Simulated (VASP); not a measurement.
# Ga48CuN48 (a cell with a defect) in VASP: a series of runs, part 2 of 2

VASP 6.6.1.

## 3. Single point, PBE

INCAR reads:

```
SYSTEM = Ga48CuN48
  ALGO = Normal
  EDIFF = 1E-6
  ENCUT = 520
  GGA = PE
  ISIF = 2
  ISMEAR = -1
  LASPH = .TRUE.
  LCHARG = .FALSE.
  LREAL = Auto
  LUSENCCL = .FALSE.
  LWAVE = .FALSE.
  NBANDS = 492
  NELECT = 874.0
  NELM = 60
  PREC = Accurate
  SIGMA = 0.01
```

KPOINTS reads:

```
Automatic mesh
0
Gamma
  1 1 1
  0.25 0.25 0.25
```

POSCAR reads:

```
Ga48CuN48
1.0
    9.6558640400      5.5748157000      0.0000000000
   -9.6558640400      5.5748157000      0.0000000000
    0.0000000000      0.0000000000     10.4870679900
Ga N Cu
48 48 1
Direct
   -0.0002892938      0.1660967482      0.2504460734
    0.1662893213      0.0004433655      0.2504801154
    0.3302819518      0.3334845652      0.2513021755
    0.0008870793      0.3334280085      0.5007340474
    0.1658246613      0.1662245220      0.4997376774
    0.3324026100     -0.0007986433      0.5007627494
   -0.0006910861      0.1664291212      0.7496482341
    0.1670242736      0.0008831605      0.7496433710
    0.3306967142      0.3335017454      0.7457770854
    0.0003560838      0.3334237396      1.0000696105
    0.1628816056      0.1653574068      1.0001635357
    0.3328887210     -0.0003118073      1.0001231050
    0.0031015814      0.6698975278      0.2512681335
    0.1670622639      0.5008389189      0.2504483620
    0.3336501764      0.8330874075      0.2504731544
    0.0002191857      0.8342254400      0.4997146014
    0.1674310811      0.6670244867      0.4997116453
    0.3330286306      0.5006464629      0.4997323375
    0.0027001349      0.6695007416      0.7457562025
    0.1663521926      0.5005566704      0.7496433710
    0.3340816919      0.8338245404      0.7496461363
    0.0023310843      0.8371937094      1.0001540001
    0.1703980866      0.6691292183      1.0001546676
    0.3309436168      0.5015219300      1.0001613425
    0.4942180488      0.1610080961      0.2543682374
    0.6666870695     -0.0029146330      0.2512893025
    0.8391336401      0.3334782187      0.2543338140
    0.4992856305      0.3334328395      0.5003703614
    0.6666443082      0.1660913820      0.5003639726
    0.8338435256     -0.0001691496      0.4997319561
    0.4995910597      0.1663870102      0.7483543549
    0.6667011657     -0.0024937373      0.7457989218
    0.8338319942      0.3334851604      0.7483320417
    0.4858918155      0.3334247764      0.9902862278
    0.6666233419      0.1527547767      0.9903369569
    0.8347066594     -0.0022450589      1.0001478020
    0.4992935062      0.6665102351      0.2504420685
    0.6666941926      0.5059623313      0.2543797754
    0.8340502159      0.8338694967      0.2504397800
    0.4994277846      0.8326340090      0.4997399659
    0.6666294263      0.6677020387      0.5007368127
    0.8339792268      0.5007660636      0.5003596816
    0.4996267584      0.6661102542      0.7496543369
    0.6666916397      0.5006362775      0.7483228875
    0.8337569290      0.8331571898      0.7496521437
    0.4985807618      0.8297056603      1.0001465624
    0.6666298515      0.6671498464      1.0000725665
    0.8474203777      0.5141993437      0.9901423362
   -0.0002749463      0.1667712127      0.4380694398
    0.1669556813      0.0004534404      0.4381055796
    0.3328754592      0.3334958076      0.4388362891
    0.0014956065      0.3333820111      0.1881934972
    0.1660278269      0.1665137493      0.1880803101
    0.3316946841     -0.0015070870      0.1882470870
   -0.0021002918      0.1658890247      0.9380263396
    0.1679364828      0.0023111184      0.9380230022
    0.3246117532      0.3335041734      0.9343736504
    0.0003050747      0.3334105313      0.6882661586
    0.1653626389      0.1660689455      0.6874178757
    0.3329516855     -0.0002468752      0.6883113571
    0.0004886818      0.6672898063      0.4388032007
    0.1664279940      0.5002024741      0.4380637185
    0.3336548734      0.8337577103      0.4381014793
    0.0003552722      0.8339962562      0.1880813590
    0.1672018170      0.6671536577      0.1880838383
    0.3328359278      0.5002362758      0.1880765913
    0.0088160934      0.6756097613      0.9343439948
    0.1654479154      0.5011002182      0.9380260536
    0.3355112885      0.8347286532      0.9380245279
    0.0005428961      0.8346746700      0.6873965161
    0.1678779855      0.6673471144      0.6873917483
    0.3326882151      0.5007646289      0.6874125358
    0.4998237677      0.1666215823      0.4399334499
    0.6666944958     -0.0003228703      0.4388252278
    0.8335678279      0.3334845645      0.4399097064
    0.4970827887      0.3333439463      0.1883565551
    0.6665497705      0.1639042300      0.1883299509
    0.8334411444     -0.0003621244      0.1880738260
    0.4989275948      0.1657153637      0.9369352816
    0.6667111353     -0.0085451622      0.9343879537
    0.8345064415      0.3335178216      0.9368419285
    0.4991393387      0.3334132065      0.6887362614
    0.6666167149      0.1659428260      0.6887201463
    0.8339599709     -0.0005130464      0.6874123451
    0.4999662693      0.6665248490      0.4380679142
    0.6666886703      0.5003703591      0.4399350709
    0.8334066394      0.8332321340      0.4380597136
    0.4997167116      0.8328279678      0.1880732538
    0.6665849061      0.6682913303      0.1881962625
    0.8361175203      0.5029061177      0.1883204154
    0.4990911920      0.6646941866      0.9380332052
    0.6667373943      0.5012990665      0.9368431681
    0.8343060246      0.8322559750      0.9380342541
    0.4992733104      0.8321680142      0.6874223574
    0.6666096175      0.6671076568      0.6882705449
    0.8340911835      0.5008856840      0.6887201463
    0.6667536484      0.3337226543      0.0962120205
```

Potentials or basis: VASP PAW PBE potentials, release 64 (Ga_d, N, Cu).

Started as:

```bash
$ cat potpaw_PBE.64/Ga_d/POTCAR potpaw_PBE.64/N/POTCAR potpaw_PBE.64/Cu/POTCAR > POTCAR
$ mpirun -np 1 vasp_std > vasp.out
```

Run time: 14 min. Hardware: 1 × NVIDIA H100 80GB with 1 thread of AMD EPYC 7R13 (Zen 3), shared host; peak memory 3.2 GiB.

It converged, with:

```
Free energy   : -590.0273 eV
Largest force : 0.845 eV/Å
```

Forces on the atoms (eV/Å):
```
Ga   0.012 -0.006 -0.013
Ga  -0.003 -0.019 -0.012
Ga   0.005 -0.009 -0.031
Ga   0.015  0.016  0.001
Ga   0.005  0.010 -0.010
Ga  -0.001 -0.013  0.003
Ga   0.007 -0.010 -0.004
Ga  -0.001 -0.015 -0.003
Ga  -0.002 -0.013  0.010
Ga  -0.003  0.006 -0.016
Ga   0.024  0.038 -0.007
Ga   0.001  0.015 -0.019
Ga   0.000 -0.015 -0.028
Ga   0.006 -0.002 -0.013
Ga   0.002 -0.020 -0.011
Ga   0.003  0.004 -0.009
Ga  -0.003  0.004 -0.009
Ga   0.005  0.008 -0.010
Ga   0.001 -0.006  0.009
Ga   0.003 -0.003 -0.004
Ga   0.001 -0.015 -0.003
Ga   0.016 -0.024 -0.006
Ga  -0.015 -0.024 -0.006
Ga   0.036  0.008 -0.009
Ga   0.000 -0.091  0.065
Ga  -0.005 -0.009 -0.031
Ga   0.071  0.033  0.069
Ga  -0.009  0.001 -0.011
Ga   0.009  0.000 -0.011
Ga  -0.005  0.008 -0.011
Ga   0.000 -0.021 -0.031
Ga   0.003 -0.012  0.008
Ga   0.006 -0.006 -0.037
Ga   0.137  0.082 -0.114
Ga  -0.136  0.084 -0.112
Ga  -0.035  0.010 -0.007
Ga  -0.012 -0.005 -0.012
Ga  -0.070  0.032  0.067
Ga  -0.007 -0.002 -0.012
Ga  -0.004  0.010 -0.010
Ga  -0.015  0.015  0.001
Ga  -0.001  0.018 -0.012
Ga  -0.006 -0.010 -0.005
Ga  -0.006 -0.006 -0.038
Ga  -0.002 -0.004 -0.004
Ga  -0.024  0.036 -0.006
Ga   0.004  0.005 -0.016
Ga   0.001 -0.147 -0.110
N    0.001 -0.006 -0.011
N   -0.001 -0.009 -0.013
N    0.002 -0.006 -0.025
N    0.012  0.017 -0.013
N    0.000  0.010 -0.008
N    0.000 -0.004 -0.015
N    0.006  0.005  0.000
N    0.005 -0.024  0.001
N    0.082  0.040  0.020
N    0.007  0.014 -0.003
N    0.000  0.015 -0.004
N    0.000  0.002 -0.006
N    0.000 -0.009 -0.024
N    0.003 -0.007 -0.011
N    0.001 -0.009 -0.013
N   -0.006  0.004 -0.011
N    0.006  0.004 -0.011
N    0.003  0.020 -0.010
N   -0.001 -0.103  0.021
N    0.021 -0.006  0.000
N   -0.006 -0.023  0.001
N    0.000  0.006 -0.003
N    0.000  0.005 -0.003
N    0.005  0.010 -0.004
N    0.000 -0.014  0.018
N   -0.002 -0.006 -0.025
N    0.007 -0.004  0.018
N   -0.026 -0.001  0.014
N    0.024 -0.001  0.013
N   -0.004  0.020 -0.010
N   -0.003 -0.005 -0.042
N   -0.083  0.040  0.020
N   -0.002 -0.010 -0.034
N   -0.002  0.011 -0.012
N    0.002  0.010 -0.011
N   -0.005  0.010 -0.003
N   -0.001 -0.006 -0.011
N   -0.007 -0.003  0.018
N   -0.003 -0.007 -0.011
N    0.000  0.011 -0.009
N   -0.013  0.018 -0.012
N    0.000  0.038  0.016
N   -0.007  0.006  0.000
N    0.000 -0.011 -0.035
N   -0.022 -0.007 -0.001
N    0.000  0.015 -0.004
N   -0.007  0.014 -0.003
N    0.000  0.012 -0.011
Cu   0.008 -0.009  0.844
```

Levels at points of the mesh, in eV from the Fermi level:
| k point | band 433 | band 434 | band 435 | band 436 | band 437 | band 438 | band 439 | band 440 | band 441 | band 442 |
| --- | --- | --- | --- | --- | --- | --- | --- | --- | --- | --- |
| (0.25, 0.25, 0.25) | -0.89 | -0.79 | -0.73 | -0.35 | -0.34 | 2.39 | 2.97 | 3.12 | 3.48 | 3.59 |

Caveat: the cell carries a net charge on a neutralising background, which shifts energy and pressure; the cell is charged against a uniform background, so pressure and absolute levels hang on convention.

## 4. Single point, PBE

INCAR reads:

```
  PREC = Accurate
  ENCUT = 520
  EDIFF = 1E-6
  ISMEAR = -1
  SIGMA = 0.01
  LREAL = Auto
  LASPH = T
  NELM = 100
  ALGO = Normal
  ISIF = 2
  LWAVE = F
  LCHARG = T
  GGA = PE
  LELF = T
  LVHAR = T
  NELECT = 874.0
  NBANDS = 492
  LUSENCCL = F
```

KPOINTS is that of step 3.

POSCAR reads:

```
Ga48CuN48
1.0
    9.6558640400      5.5748157000      0.0000000000
   -9.6558640400      5.5748157000      0.0000000000
    0.0000000000      0.0000000000     10.4870679900
Ga N Cu
48 48 1
Direct
   -0.0006492971      0.1662822166      0.2506118967
    0.1668294985      0.0007950563      0.2506462247
    0.3301987003      0.3334926572      0.2524183120
    0.0001505387      0.3334287400      0.5001950979
    0.1656153399      0.1661576010      0.4997301443
    0.3331335962     -0.0000666215      0.5002162668
   -0.0008320094      0.1665147960      0.7493563508
    0.1672525669      0.0010272562      0.7493434778
    0.3306555245      0.3335023956      0.7448617676
    0.0005116570      0.3334192028      1.0006407902
    0.1612448383      0.1647011836      1.0003793253
    0.3326968068     -0.0005026860      1.0006960964
    0.0031524165      0.6699519876      0.2523488932
    0.1665180434      0.5006519942      0.2506114199
    0.3340018181      0.8336296069      0.2506348774
    0.0003580678      0.8344332958      0.4996952442
    0.1676377052      0.6671624479      0.4996892368
    0.3328852704      0.5007152018      0.4997257580
    0.0027475361      0.6695467964      0.7448429826
    0.1661229389      0.5004714743      0.7493519645
    0.3342237525      0.8340503843      0.7493491992
    0.0033121808      0.8388417581      1.0003713154
    0.1720427559      0.6701038284      1.0003762739
    0.3299621770      0.5021815654      1.0003779903
    0.4970789996      0.1638669757      0.2516402108
    0.6666917087     -0.0029926379      0.2523976199
    0.8362659358      0.3334634958      0.2516049293
    0.4997350030      0.3334365761      0.5002083523
    0.6666469899      0.1665380426      0.5001947165
    0.8339119603     -0.0003109499      0.4997228019
    0.4998071985      0.1665979707      0.7495724265
    0.6667040158     -0.0025394588      0.7448792177
    0.8336238673      0.3334913075      0.7495631770
    0.4780945295      0.3334176788      0.9943885183
    0.6665361519      0.1449148885      0.9943826063
    0.8353812239     -0.0032094985      1.0003697897
    0.4994788412      0.6661561052      0.2506116107
    0.6666848355      0.5030955395      0.2516458368
    0.8338617053      0.8333306290      0.2506041729
    0.4993606945      0.8324250361      0.4997322421
    0.6666292285      0.6669684006      0.5001899487
    0.8335324300      0.5003200954      0.5002022496
    0.4997086754      0.6659687836      0.7493576858
    0.6667021288      0.5004352889      0.7495420081
    0.8336761164      0.8329344946      0.7493586394
    0.4979134716      0.8280596902      1.0003600635
    0.6666317049      0.6673449502      1.0006517560
    0.8552287965      0.5220378995      0.9941991422
   -0.0004032475      0.1667667741      0.4381005258
    0.1670763240      0.0005819540      0.4381327559
    0.3327790584      0.3334989318      0.4395103574
    0.0007707913      0.3333841118      0.1884541992
    0.1659008648      0.1666767664      0.1881758564
    0.3324210396     -0.0007761747      0.1885020677
   -0.0028978102      0.1655293749      0.9378542229
    0.1684035277      0.0031338022      0.9378515529
    0.3209580630      0.3335033930      0.9334586187
   -0.0000392933      0.3334110315      0.6881602186
    0.1652026438      0.1660118930      0.6873400656
    0.3333001654      0.0001017083      0.6881980747
    0.0005806334      0.6673827936      0.4394332147
    0.1663015428      0.5002064101      0.4380908948
    0.3337828413      0.8338792573      0.4381255089
    0.0006479626      0.8341197231      0.1881791938
    0.1673218811      0.6674468808      0.1881852012
    0.3325429387      0.5000808196      0.1881734725
    0.0125127716      0.6793009506      0.9334251489
    0.1649923036      0.5014699079      0.9378556532
    0.3363304321      0.8351854263      0.9378531740
    0.0006499409      0.8348352573      0.6873067865
    0.1680387015      0.6674516986      0.6872985859
    0.3325837471      0.5008212029      0.6873360606
    0.5001871313      0.1669884670      0.4386174481
    0.6666963488     -0.0004249956      0.4394919537
    0.8331998949      0.3334919475      0.4385951349
    0.4973450622      0.3333769292      0.1881214084
    0.6665651738      0.1641315252      0.1880957577
    0.8332872268     -0.0006537821      0.1881693722
    0.4985726007      0.1652988525      0.9381684194
    0.6667207237     -0.0122241095      0.9334679635
    0.8349014681      0.3335360822      0.9380516088
    0.4992643823      0.3334174945      0.6890384431
    0.6666266333      0.1660624186      0.6890069757
    0.8340230415     -0.0006136070      0.6873285276
    0.4999587386      0.6663967698      0.4381010025
    0.6666935538      0.5000051049      0.4386250766
    0.8334123894      0.8331085326      0.4380866992
    0.4998749955      0.8326973081      0.1881618391
    0.6665838693      0.6675680381      0.1884651651
    0.8358097099      0.5026103207      0.1880163266
    0.4987181656      0.6638808060      0.9378601349
    0.6668054703      0.5017440120      0.9380568534
    0.8346953342      0.8318142870      0.9378626142
    0.4992129459      0.8320059499      0.6873405424
    0.6666100185      0.6667700249      0.6881616489
    0.8339846653      0.5007753340      0.6890107899
    0.6666921136      0.3336552163      0.0587534095
```

Started as:

```bash
$ cat potpaw_PBE.64/Ga_d/POTCAR potpaw_PBE.64/N/POTCAR potpaw_PBE.64/Cu/POTCAR > POTCAR
$ mpirun -np 1 vasp_std > vasp.out
```

It took 15 min on 1 × NVIDIA H100 80GB with 1 thread of AMD EPYC 7R13 (Zen 3), shared host; peak memory 3.2 GiB.

It converged, with:

```yaml
Free_energy: -589.4936 eV
Largest_force: 1.085 eV/Å
```

Forces on the atoms (eV/Å):
```
Ga   0.007 -0.006 -0.013
Ga   0.000 -0.014 -0.010
Ga   0.017 -0.003 -0.036
Ga   0.007  0.010 -0.001
Ga   0.004  0.009 -0.009
Ga   0.000 -0.003  0.002
Ga   0.004 -0.010 -0.002
Ga   0.000 -0.012  0.000
Ga  -0.011 -0.017 -0.003
Ga  -0.014  0.000 -0.016
Ga   0.016  0.027  0.002
Ga   0.001  0.029 -0.016
Ga   0.000 -0.030 -0.033
Ga   0.003 -0.007 -0.011
Ga   0.000 -0.014 -0.010
Ga   0.005  0.004 -0.008
Ga  -0.004  0.004 -0.007
Ga   0.004  0.007 -0.009
Ga   0.000  0.005 -0.005
Ga   0.000 -0.005 -0.002
Ga   0.000 -0.012 -0.001
Ga   0.013 -0.009  0.003
Ga  -0.011 -0.009  0.002
Ga   0.023  0.006  0.000
Ga  -0.002 -0.053  0.034
Ga  -0.016 -0.004 -0.036
Ga   0.036  0.015  0.033
Ga  -0.005  0.004 -0.008
Ga   0.004  0.003 -0.008
Ga  -0.003  0.007 -0.009
Ga   0.001 -0.011 -0.010
Ga   0.010 -0.016 -0.004
Ga  -0.001 -0.010 -0.016
Ga   0.087  0.052 -0.191
Ga  -0.086  0.061 -0.188
Ga  -0.021  0.006  0.001
Ga  -0.007 -0.006 -0.013
Ga  -0.035  0.013  0.033
Ga  -0.002 -0.007 -0.012
Ga  -0.003  0.009 -0.009
Ga  -0.006  0.011  0.000
Ga  -0.001  0.015 -0.010
Ga  -0.003 -0.011 -0.002
Ga   0.001 -0.010 -0.014
Ga   0.001 -0.006 -0.002
Ga  -0.014  0.027  0.003
Ga   0.015 -0.001 -0.015
Ga   0.004 -0.097 -0.185
N   -0.001 -0.007 -0.006
N   -0.001 -0.007 -0.008
N    0.004 -0.005 -0.021
N    0.004  0.012 -0.010
N   -0.002  0.011 -0.005
N    0.000  0.006 -0.012
N   -0.002 -0.004  0.003
N   -0.001 -0.015  0.004
N    0.044  0.019  0.005
N   -0.001  0.009  0.001
N   -0.003  0.010 -0.005
N    0.000  0.011 -0.001
N    0.000 -0.011 -0.017
N    0.002 -0.009 -0.006
N    0.000 -0.007 -0.008
N   -0.006  0.006 -0.009
N    0.006  0.005 -0.009
N    0.003  0.017 -0.007
N   -0.001 -0.060  0.006
N    0.013 -0.007  0.003
N    0.000 -0.015  0.003
N   -0.003  0.011 -0.004
N    0.003  0.010 -0.003
N   -0.001  0.010 -0.004
N    0.000 -0.009  0.010
N   -0.004 -0.005 -0.021
N    0.003 -0.006  0.009
N    0.010  0.017 -0.027
N   -0.011  0.019 -0.027
N   -0.004  0.016 -0.007
N   -0.008  0.017 -0.022
N   -0.048  0.019  0.005
N   -0.026 -0.023 -0.011
N   -0.005  0.009 -0.005
N    0.004  0.008 -0.003
N    0.000  0.010 -0.003
N    0.001 -0.006 -0.007
N   -0.003 -0.006  0.009
N   -0.002 -0.009 -0.006
N    0.003  0.011 -0.005
N   -0.005  0.013 -0.011
N    0.000 -0.003 -0.025
N    0.001 -0.002  0.003
N    0.019 -0.025 -0.014
N   -0.015 -0.009  0.002
N    0.003  0.011 -0.004
N    0.001  0.009  0.001
N   -0.001  0.014 -0.004
Cu   0.013 -0.001  1.085
```

Levels at points of the mesh, in eV from the Fermi level:
| k point | band 435 | band 436 | band 437 | band 438 | band 439 | band 440 |
| --- | --- | --- | --- | --- | --- | --- |
| (0.25, 0.25, 0.25) | -0.86 | -0.27 | -0.27 | 2.26 | 2.85 | 2.99 |

Caveat: the cell carries a net charge on a neutralising background, which shifts energy and pressure; the cell is charged against a uniform background, so pressure and absolute levels hang on convention.
